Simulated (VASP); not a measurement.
HgS: single point with PBE

System: HgS, a slab with vacuum.

```
CELL_PARAMETERS angstrom
4.23662 0.00000 0.00000
0.00000 5.99149 0.00000
0.00000 0.00000 23.47325
ATOMIC_POSITIONS crystal
Hg 0.50000 0.50000 0.31951
Hg 0.00000 0.00000 0.40976
Hg 0.50000 0.50000 0.50000
Hg 0.00000 0.00000 0.59024
Hg 0.50000 0.50000 0.68049
S 0.00000 0.25000 0.31951
S 0.50000 0.75000 0.40976
S 0.00000 0.25000 0.50000
S 0.50000 0.75000 0.59024
S 0.00000 0.25000 0.68049
```

```json
{"Program": "VASP 6.6.1", "Task": "single point", "Functional": "PBE", "Potentials or basis": "VASP PAW PBE potentials, release 64 (Hg, S)", "Cutoff": "520 eV", "k mesh": "8 × 6 × 1", "Occupations": "gaussian, width 0.1 eV", "Spin": "no spin polarisation"}
```

```json
{"Largest force": "1.276 eV/Å", "Band gap on the k mesh": "0.25 eV"}
```

Forces in eV/Å, atoms in the order of the input:
```
Hg   0.000 -1.041  0.737
Hg   0.000  0.189 -0.127
Hg   0.000 -0.197  0.000
Hg   0.000  0.189  0.127
Hg   0.000 -1.041 -0.737
S    0.000  0.559 -0.600
S    0.000  0.339 -0.151
S    0.000  0.107  0.000
S    0.000  0.339  0.151
S    0.000  0.559  0.600
```

Levels at points of the mesh, in eV from the valence-band top:
```
           k point  band 43  band 44  band 45  band 46  band 47  band 48
(0.00, 0.00, 0.00)    -0.23    -0.18     0.00     0.25     1.10     2.08
(0.50, 0.00, 0.00)    -1.37    -0.78    -0.48     1.75     1.96     3.07
(0.00, 0.50, 0.00)    -0.55    -0.53    -0.51     1.25     1.31     2.03
(0.50, 0.50, 0.00)    -1.06    -0.78    -0.45     1.10     1.68     2.40
```

Run time: 34 min on 1 thread of AMD EPYC 7R13, with other jobs on the host, peak memory 0.89 GiB.

Caveat: spin-orbit coupling is left out, which moves the levels of the heavy elements.
